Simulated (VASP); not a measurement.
Set up this calculation in VASP 6.6.1, as the native input.

| Item | Value |
| --- | --- |
| Task | single point |
| Functional | r2SCAN |
| Potentials or basis | VASP PAW PBE potentials, release 64 (Y_sv) |
| Cutoff | 520 eV |
| k mesh | 17 × 17 × 17 |
| Occupations | fermi-dirac, width 0.05 eV |
| Spin | collinear spin |
| Starting moments | [1.0] μB |
| Dipole correction | no |
| Further INCAR settings | ALGO = Normal; EDIFF = 1e-06; NBANDS = 16 |

Crystal: Y.

```
Y
1.0
     0.00000    2.64860    2.64860
     2.64860    0.00000    2.64860
     2.64860    2.64860    0.00000
Y
1
Direct
  0.00000 0.00000 0.00000
```

This isn't the form of Y at room conditions, which is hcp.

The input as run:

POSCAR

```
Y
1.0
    0.0000000000      2.6485978260      2.6485978260
    2.6485978260      0.0000000000      2.6485978260
    2.6485978260      2.6485978260      0.0000000000
Y
1
Direct
    0.0000000000      0.0000000000      0.0000000000
```

INCAR.step1

```
  PREC = Accurate
  ENCUT = 520
  ISMEAR = -1
  SIGMA = 0.05
  LREAL = False
  LASPH = True
  NELM = 150
  ISPIN = 2
  MAGMOM = 1
  LMAXMIX = 4
  NBANDS = 16
  GGA = PE
  ALGO = Normal
  EDIFF = 1E-4
  LWAVE = True
  LCHARG = False
```

INCAR.step2

```
  PREC = Accurate
  ENCUT = 520
  EDIFF = 1E-6
  ISMEAR = -1
  SIGMA = 0.05
  LREAL = False
  LASPH = True
  NELM = 150
  ALGO = Normal
  ISIF = 2
  LWAVE = False
  LCHARG = False
  ISPIN = 2
  MAGMOM = 1
  LORBIT = 11
  LMAXMIX = 4
  METAGGA = R2SCAN
  LMIXTAU = True
  NBANDS = 16
  ISTART = 1
```

KPOINTS

```
regular mesh
0
Gamma
  17 17 17
```

Potentials or basis: VASP PAW PBE potentials, release 64 (Y_sv).

The run is started by

```sh
$ cat potpaw_PBE.64/Y_sv/POTCAR > POTCAR
$ cp INCAR.step1 INCAR
$ mpirun -np 1 vasp_std > vasp.out
$ cp INCAR.step2 INCAR
$ mpirun -np 1 vasp_std > vasp.out
```

Results of the run:

```yaml
Pressure: -3.5 GPa
Net_moment: 0.01 μB per cell
Valence_electrons_inside_the_program's_atomic_spheres: Y 9.26
```

Caveat: the cell stands under tension; the PAW data sets were made with another functional, which shifts forces and pressure a little.

Run time: 19 min on 1 thread of Intel Xeon 8259CL, on a shared host, peak memory 0.31 GiB.
